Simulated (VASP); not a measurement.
# WS2 (P6_3/mmc) in VASP: single point with r2SCAN

Aim: the single point of WS2 with r2SCAN.

Program: VASP 6.6.1. These are calculated values, not measurements. Logs are shortened: lines on timing, memory, paths and dates and some standing lists are left out, and cuts for length are marked.

### Step 1. The cell of the first run

The structure is hexagonal, space group P6_3/mmc (No. 194). Conventional cell: a = 3.182 Å, b = 3.182 Å, c = 13.067 Å, α = 90.00°, β = 90.00°, γ = 120.00°. Within 3.2 Å of W (site symmetry -6m2) lie 6 S at 2.41 Å and 6 W at 3.18 Å. S (site symmetry 3m) has 3 W at 2.41 Å and 7 S at 3.12 to 3.18 Å within 3.2 Å.

### Step 2. Single point, r2SCAN

Input file POSCAR:

```
WS2
1.0
    7.9540472920     -2.7553627990      0.0000000000
   -6.3632378266     -5.5107256183      0.0000000000
    0.0000000000      0.0000000000    -13.0673804414
W S
14 28
Direct
    0.0952380952      0.6190476190      0.7500000000
    0.3809523810      0.4761904762      0.7500000000
    0.9523809524      0.1904761905      0.7500000000
    0.6666666667      0.3333333333      0.7500000000
    0.2380952381      0.0476190476      0.7500000000
    0.8095238095      0.7619047619      0.7500000000
    0.5238095238      0.9047619048      0.7500000000
    0.3333333333      0.6666666667      0.2500000000
    0.6190476190      0.5238095238      0.2500000000
    0.1904761905      0.2380952381      0.2500000000
    0.9047619048      0.3809523810      0.2500000000
    0.4761904762      0.0952380952      0.2500000000
    0.0476190476      0.8095238095      0.2500000000
    0.7619047619      0.9523809524      0.2500000000
    0.0952380952      0.6190476190      0.3693425280
    0.3809523810      0.4761904762      0.3693425280
    0.9523809524      0.1904761905      0.3693425280
    0.6666666667      0.3333333333      0.3693425280
    0.2380952381      0.0476190476      0.3693425280
    0.8095238095      0.7619047619      0.3693425280
    0.5238095238      0.9047619048      0.3693425280
    0.3333333333      0.6666666667      0.8693425280
    0.6190476190      0.5238095238      0.8693425280
    0.1904761905      0.2380952381      0.8693425280
    0.9047619048      0.3809523810      0.8693425280
    0.4761904762      0.0952380952      0.8693425280
    0.0476190476      0.8095238095      0.8693425280
    0.7619047619      0.9523809524      0.8693425280
    0.0952380952      0.6190476190      0.1306574720
    0.3809523810      0.4761904762      0.1306574720
    0.9523809524      0.1904761905      0.1306574720
    0.6666666667      0.3333333333      0.1306574720
    0.2380952381      0.0476190476      0.1306574720
    0.8095238095      0.7619047619      0.1306574720
    0.5238095238      0.9047619048      0.1306574720
    0.3333333333      0.6666666667      0.6306574720
    0.6190476190      0.5238095238      0.6306574720
    0.1904761905      0.2380952381      0.6306574720
    0.9047619048      0.3809523810      0.6306574720
    0.4761904762      0.0952380952      0.6306574720
    0.0476190476      0.8095238095      0.6306574720
    0.7619047619      0.9523809524      0.6306574720
```

Input file INCAR.step1:

```
SYSTEM = WS2
PREC = Accurate ; ENCUT = 520
ISMEAR = 0 ; SIGMA = 0.01
LREAL = Auto ; LASPH = .True.
NELM = 60 ; NBANDS = 209
GGA = PE ; ALGO = Normal
EDIFF = 1E-4 ; LWAVE = .True.
LCHARG = .False. ; KPAR = 2
```

Input file INCAR.step2:

```
SYSTEM = WS2
PREC = Accurate ; ENCUT = 520
EDIFF = 1E-7 ; ISMEAR = 0
SIGMA = 0.01 ; LREAL = Auto
LASPH = .True. ; NELM = 60
ALGO = Normal ; ISIF = 2
LWAVE = .False. ; LCHARG = .False.
METAGGA = R2SCAN ; LMIXTAU = .True.
NBANDS = 209 ; ISTART = 1
KPAR = 2
```

Input file KPOINTS:

```
Automatic mesh
0
Gamma
  2 2 2
  0 0 0
```

Potentials or basis: VASP PAW PBE potentials, release 64 (W_sv, S).

On the command line:

```sh
$ cat potpaw_PBE.64/W_sv/POTCAR potpaw_PBE.64/S/POTCAR > POTCAR
$ cp INCAR.step1 INCAR
$ mpirun -np 4 vasp_std > vasp.out
$ cp INCAR.step2 INCAR
$ mpirun -np 4 vasp_std > vasp.out
```

OUTCAR:

```text
SYSTEM = WS2
   PREC = Accurate
   ENCUT = 520
   EDIFF = 1E-7
   ISMEAR = 0
   LREAL = Auto
   LASPH = .True.
   NELM = 60
   ISIF = 2
   METAGGA = R2SCAN
   ISTART = 1

 ion  position               nearest neighbor table
   1  0.095  0.619  0.750-  25 2.41  39 2.41  36 2.41  22 2.41  27 2.41  41 2.41   4 3.18   3 3.18
                             6 3.18   5 3.18   7 3.18   2 3.18
   2  0.381  0.476  0.750-  23 2.41  37 2.41  24 2.41  38 2.41  22 2.41  36 2.41   6 3.18   3 3.18
                             4 3.18   5 3.18   1 3.18   7 3.18
   3  0.952  0.190  0.750-  24 2.41  38 2.41  28 2.41  42 2.41  39 2.41  25 2.41   4 3.18   1 3.18
                             2 3.18   7 3.18   5 3.18   6 3.18
   4  0.667  0.333  0.750-  25 2.41  39 2.41  26 2.41  40 2.41  23 2.41  37 2.41   7 3.18   1 3.18
                             3 3.18   5 3.18   2 3.18   6 3.18
   5  0.238  0.048  0.750-  26 2.41  40 2.41  27 2.41  41 2.41  24 2.41  38 2.41   7 3.18   4 3.18
                             6 3.18   3 3.18   1 3.18   2 3.18
   6  0.810  0.762  0.750-  27 2.41  41 2.41  37 2.41  23 2.41  28 2.41  42 2.41   2 3.18   5 3.18
                             1 3.18   7 3.18   3 3.18   4 3.18
   7  0.524  0.905  0.750-  26 2.41  40 2.41  28 2.41  42 2.41  22 2.41  36 2.41   4 3.18   5 3.18
                             3 3.18   6 3.18   1 3.18   2 3.18
   8  0.333  0.667  0.250-  15 2.41  29 2.41  21 2.41  35 2.41  30 2.41  16 2.41  12 3.18  11 3.18
                            13 3.18  14 3.18   9 3.18  10 3.18
   9  0.619  0.524  0.250-  16 2.41  30 2.41  20 2.41  34 2.41  32 2.41  18 2.41  10 3.18  13 3.18
                             8 3.18  14 3.18  11 3.18  12 3.18
  10  0.190  0.238  0.250-  17 2.41  31 2.41  30 2.41  16 2.41  19 2.41  33 2.41   9 3.18  14 3.18
                            12 3.18  11 3.18  13 3.18   8 3.18
  11  0.905  0.381  0.250-  15 2.41  29 2.41  18 2.41  32 2.41  31 2.41  17 2.41   8 3.18  13 3.18
                            10 3.18  14 3.18  12 3.18   9 3.18
[... 39 lines left out ...]
  Lattice vectors:

 A1 = (   7.9540472920,  -2.7553627990,   0.0000000000)
 A2 = (  -6.3632378266,  -5.5107256183,   0.0000000000)
 A3 = (   0.0000000000,   0.0000000000, -13.0673804414)

Analysis of symmetry for initial positions (statically):
=====================================================================
 Subroutine PRICEL returns following result:

  LATTYP: Found a hexagonal cell.
 ALAT       =     3.1816189160
 C/A-ratio  =     4.1071482118

  Lattice vectors:

 A1 = (  -1.5908094552,  -2.7553628080,   0.0000000000)
 A2 = (  -1.5908094609,   2.7553628056,   0.0000000000)
 A3 = (   0.0000000000,   0.0000000000, -13.0673804414)

   7 primitive cells build up your supercell.

 Routine SETGRP: Setting up the symmetry group for a
 hexagonal supercell.

 Subroutine GETGRP returns: Found 12 space group operations
 (whereof  6 operations were pure point group operations)
 out of a pool of 24 trial point group operations.

The static configuration has the point symmetry S_6 .
 The point group associated with its full space group is C_6h.

Analysis of symmetry for dynamics (positions and initial velocities):
=====================================================================
 Subroutine PRICEL returns following result:

  LATTYP: Found a hexagonal cell.
 ALAT       =     3.1816189160
 C/A-ratio  =     4.1071482118

  Lattice vectors:

 A1 = (  -1.5908094552,  -2.7553628080,   0.0000000000)
 A2 = (  -1.5908094609,   2.7553628056,   0.0000000000)
 A3 = (   0.0000000000,   0.0000000000, -13.0673804414)

   7 primitive cells build up your supercell.

 Routine SETGRP: Setting up the symmetry group for a
 hexagonal supercell.

 Subroutine GETGRP returns: Found 12 space group operations
 (whereof  6 operations were pure point group operations)
 out of a pool of 24 trial point group operations.

The dynamic configuration has the point symmetry S_6 .
 The point group associated with its full space group is C_6h.

 Subroutine INISYM returns: Found 12 space group operations
 (whereof  6 operations are pure point group operations),
 and found     7 'primitive' translations

----------------------------------------------------------------------------------------

                                     Primitive cell

  volume of cell :     114.5554

  direct lattice vectors                    reciprocal lattice vectors
    -1.590809455 -2.755362808  0.000000000    -0.314305398 -0.181464306  0.000000000
    -1.590809461  2.755362806  0.000000000    -0.314305398  0.181464306  0.000000000
     0.000000000  0.000000000-13.067380441     0.000000000  0.000000000 -0.076526432

  length of vectors
     3.181618916  3.181618917 13.067380441     0.362928612  0.362928612  0.076526432

  position of ions in fractional coordinates (direct lattice)
     0.666666667  0.333333333  0.750000000
     0.333333333  0.666666667  0.250000000
     0.666666667  0.333333333  0.369342528
     0.333333333  0.666666667  0.869342528
     0.666666667  0.333333333  0.130657472
     0.333333333  0.666666667  0.630657472

  ion indices of the primitive-cell ions
   primitive index   ion index
                 1           1
                 2          13
                 3          15
                 4          27
                 5          29
                 6          41

----------------------------------------------------------------------------------------

 KPOINTS: Automatic mesh

Automatic generation of k-mesh.
 Grid dimensions read from file:
 generate k-points for:    2    2    2

 Generating k-lattice:

  Cartesian coordinates                     Fractional coordinates (reciprocal lattice)
     0.044900771 -0.051846945  0.000000000     0.500000000  0.000000000  0.000000000
    -0.022450386 -0.064808681  0.000000000     0.000000000  0.500000000  0.000000000
     0.000000000  0.000000000 -0.038263216     0.000000000  0.000000000  0.500000000

  Length of vectors
     0.068587061  0.068587061  0.038263216

  Shift w.r.t. Gamma in fractional coordinates (k-lattice)
     0.000000000  0.000000000  0.000000000

 Subroutine IBZKPT returns following result:
 ===========================================

 Found      4 irreducible k-points:

 Following reciprocal coordinates:
            Coordinates               Weight
  0.000000  0.000000  0.000000      1.000000
  0.500000  0.000000  0.000000      3.000000
  0.000000  0.000000  0.500000      1.000000
  0.500000  0.000000  0.500000      3.000000
   k-points           NKPTS =      4   k-points in BZ     NKDIM =      4   number of bands    NBANDS=    210
   number of dos      NEDOS =    301   number of ions     NIONS =     42
   total plane-waves  NPLWV = 401408
   dimension x,y,z NGX =    64 NGY =   64 NGZ =   98
   dimension x,y,z NGXF=   128 NGYF=  128 NGZF=  196
   ions per type =              14  28
   NGX,Y,Z   is equivalent  to a cutoff of  12.64, 12.64, 12.47 a.u.
   NGXF,Y,Z  is equivalent  to a cutoff of  25.28, 25.28, 24.94 a.u.
 SYSTEM =  WS2
   PREC   = accura    normal or accurate (medium, high low for compatibility)
   ISTART =      1    job   : 0-new  1-cont  2-samecut
   ICHARG =      0    charge: 1-file 2-atom 10-const
   ISPIN  =      1    spin polarized calculation?
   LNONCOLLINEAR =      F non collinear calculations
   LSORBIT =      F    spin-orbit coupling
   LASPH  =      T    aspherical Exc in radial PAW
   ENCUT  =  520.0 eV  38.22 Ry    6.18 a.u.  15.65 15.65 24.30*2*pi/ulx,y,z
   NELM   =     60;   NELMIN=  2; NELMDL=  0     # of ELM steps
   EDIFF  = 0.1E-06   stopping-criterion for ELM
   LREAL  =      T    real-space projection
   EDIFFG = 0.1E-05   stopping-criterion for IOM
   NSW    =      0    number of steps for IOM
   IBRION =     -1    ionic relax: 0-MD 1-quasi-New 2-CG
   NFREE  =      0    steps in history (QN), initial steepest desc. (CG)
   ISIF   =      2    stress and relaxation
   ISYM   =      2    0-nonsym 1-usesym 2-fastsym
   POTIM  = 0.5000    time-step for ionic-motion
   TEBEG  =    0.0;   TEEND  =   0.0 temperature during run
   PSTRESS=    0.0 pullay stress
   NELECT =     364.0000    total number of electrons
   NUPDOWN=      -1.0000    fix difference up-down
   EMIN   =  10.00;   EMAX   =-10.00  energy-range for DOS
   EFERMI =   0.00;   METHOD = LEGACY
   ISMEAR =     0;   SIGMA  =   0.01  broadening in eV -4-tet -1-fermi 0-gaus
   EFERMI_NEDOS =   21; number of points for ismear=-14 and -15
   IALGO  =     38    algorithm
   IMIX   =      4    mixing-type and parameters
     AMIX     =   0.40;   BMIX     =  1.00
     AMIX_MAG =   1.60;   BMIX_MAG =  1.00
  volume/ion in A,a.u.               =      19.09       128.84
  Fermi-wavevector in a.u.,A,eV,Ry     =   1.258165  2.377586 21.537724  1.582978
  Thomas-Fermi vector in A             =   2.391788
   LORBIT       =      0    0 simple, 1 ext, 2 COOP (PROOUT), +10 PAW based schemes
   METAGGA = R2SCAN    functional components
   LHFCALC =     F    Hartree Fock is set to
   AEXX    =    0.0000 exact exchange contribution
   IVDW    =     0    specifies the selected vdW correction
   LEPSILON=     F    determine dielectric tensor
   LRPA    =     F    only Hartree local field effects (RPA)
 non-spin polarized calculation
 Gauss-broadening in eV      SIGMA  =   0.01
  energy-cutoff  :      520.00
  volume of cell :      801.89
 maximum number of plane-waves:     21613
 NGX is ok and might be reduce to    64

 number of electron     363.9999970 magnetization

 Free energy of the ion-electron system (eV)
  ---------------------------------------------------
  ext. energy  EPLUGINS =         0.00000000
  ---------------------------------------------------
  free energy    TOTEN  =      -981.15697407 eV

  energy without entropy =     -981.15697407  energy(sigma->0) =     -981.15697407

 E-fermi :   6.3867     XC(G=0): -11.1305

 val. band max:        6.3042252361   @ k =   0.0000   0.0000   0.0000
 cond. band min:       8.0072142357   @ k =   0.0000   0.0000   0.0000
 fundamental gap:      1.7029889996
 Fermi energy:         6.3867381153

 k-point     1 :       0.0000    0.0000    0.0000
  band No.  band energies     occupation
      1     -70.1845      2.00000
      2     -70.1845      2.00000
      3     -70.1678      2.00000
      4     -70.1678      2.00000
      5     -70.1678      2.00000
      6     -70.1678      2.00000
[... 777 lines left out ...]
    193       8.2764      0.00000
    194       8.2764      0.00000
 [bands above 194 left out]

------------------------ aborting loop because EDIFF is reached ----------------------------------------

  FORCE on cell =-STRESS in cart. coord.  units (eV):
  Direction    XX          YY          ZZ          XY          YZ          ZX
  --------------------------------------------------------------------------------------
  -------------------------------------------------------------------------------------
  Total        1.0995524      1.0995524      0.5385700     -0.0000000      0.0000000      0.0000000
  in kB        2.1969137      2.1969137      1.0760668     -0.0000001      0.0000000      0.0000000
  external PRESSURE =       1.8232981 kB  Pullay stress =       0.0000000 kB

 VOLUME and BASIS-vectors are now :
 -----------------------------------------------------------------------------
  energy-cutoff  :      520.00
  volume of cell :      801.89
      direct lattice vectors                 reciprocal lattice vectors
     7.954047292 -2.755362799  0.000000000     0.089801542 -0.103693889  0.000000000
    -6.363237827 -5.510725618  0.000000000    -0.044900771 -0.129617362  0.000000000
     0.000000000  0.000000000-13.067380441     0.000000000  0.000000000 -0.076526432

 POSITION                                       TOTAL-FORCE (eV/Angst)
 -----------------------------------------------------------------------------------
     -3.18162     -3.67382     -9.80054        -0.000000     -0.000000     -0.000000
      0.00000     -3.67382     -9.80054        -0.000000     -0.000000     -0.000000
      6.36324     -3.67382     -9.80054         0.000000     -0.000000     -0.000000
      3.18162     -3.67382     -9.80054         0.000000     -0.000000     -0.000000
      1.59081     -0.91845     -9.80054         0.000000      0.000000     -0.000000
      1.59081     -6.42918     -9.80054        -0.000000     -0.000000     -0.000000
[... 34 lines left out ...]
     -4.77243     -4.59227     -8.24104        -0.000000     -0.000000      0.023004
      0.00000     -7.34763     -8.24104        -0.000000     -0.000000      0.023004
 -----------------------------------------------------------------------------------
    total drift:                               -0.000000     -0.000000      0.000000

  FREE ENERGIE OF THE ION-ELECTRON SYSTEM (eV)
  ---------------------------------------------------
  free  energy   TOTEN  =      -981.1569740682 eV

  energy  without entropy=     -981.1569740682  energy(sigma->0) =     -981.15697407
```

Run time: 26 min. Hardware: 4 MPI ranks of Intel Xeon Platinum 8275CL at 3.00GHz (Skylake/Cascade Lake), shared host; peak memory 0.68 GiB.

Results:

| Property | Result |
| --- | --- |
| Free energy | -981.1570 eV |
| Pressure | 0.2 GPa |
| Largest force | 0.023 eV/Å |
| Band gap on the k mesh | 1.70 eV |

Forces on the atoms (eV/Å):
```
W    0.000  0.000  0.000
W    0.000  0.000  0.000
W    0.000  0.000  0.000
W    0.000  0.000  0.000
W    0.000  0.000  0.000
W    0.000  0.000  0.000
W    0.000  0.000  0.000
W    0.000  0.000  0.000
W    0.000  0.000  0.000
W    0.000  0.000  0.000
W    0.000  0.000  0.000
W    0.000  0.000  0.000
W    0.000  0.000  0.000
W    0.000  0.000  0.000
S    0.000  0.000 -0.023
S    0.000  0.000 -0.023
S    0.000  0.000 -0.023
S    0.000  0.000 -0.023
S    0.000  0.000 -0.023
S    0.000  0.000 -0.023
S    0.000  0.000 -0.023
S    0.000  0.000 -0.023
S    0.000  0.000 -0.023
S    0.000  0.000 -0.023
S    0.000  0.000 -0.023
S    0.000  0.000 -0.023
S    0.000  0.000 -0.023
S    0.000  0.000 -0.023
S    0.000  0.000  0.023
S    0.000  0.000  0.023
S    0.000  0.000  0.023
S    0.000  0.000  0.023
S    0.000  0.000  0.023
S    0.000  0.000  0.023
S    0.000  0.000  0.023
S    0.000  0.000  0.023
S    0.000  0.000  0.023
S    0.000  0.000  0.023
S    0.000  0.000  0.023
S    0.000  0.000  0.023
S    0.000  0.000  0.023
S    0.000  0.000  0.023
```

Stress tensor (GPa, compression positive):
```
0.22 0.00 0.00
0.00 0.22 0.00
0.00 0.00 0.11
```

Levels at points of the mesh, in eV from the valence-band top:
| k point | band 180 | band 181 | band 182 | band 183 | band 184 | band 185 |
| --- | --- | --- | --- | --- | --- | --- |
| (0.00, 0.00, 0.00) | -1.38 | -0.91 | 0.00 | 1.70 | 1.70 | 1.70 |
| (0.50, 0.00, 0.00) | -0.87 | -0.85 | -0.85 | 1.71 | 1.71 | 1.71 |
| (0.00, 0.00, 0.50) | -1.40 | -0.31 | -0.31 | 1.97 | 1.97 | 1.97 |
| (0.50, 0.00, 0.50) | -0.90 | -0.90 | -0.90 | 1.92 | 1.92 | 1.92 |

Caveat: the k points lie up to 0.43 Å⁻¹ apart; the PAW data sets were made with another functional, which shifts forces and pressure a little; spin-orbit coupling is left out, which moves the levels of the heavy elements.
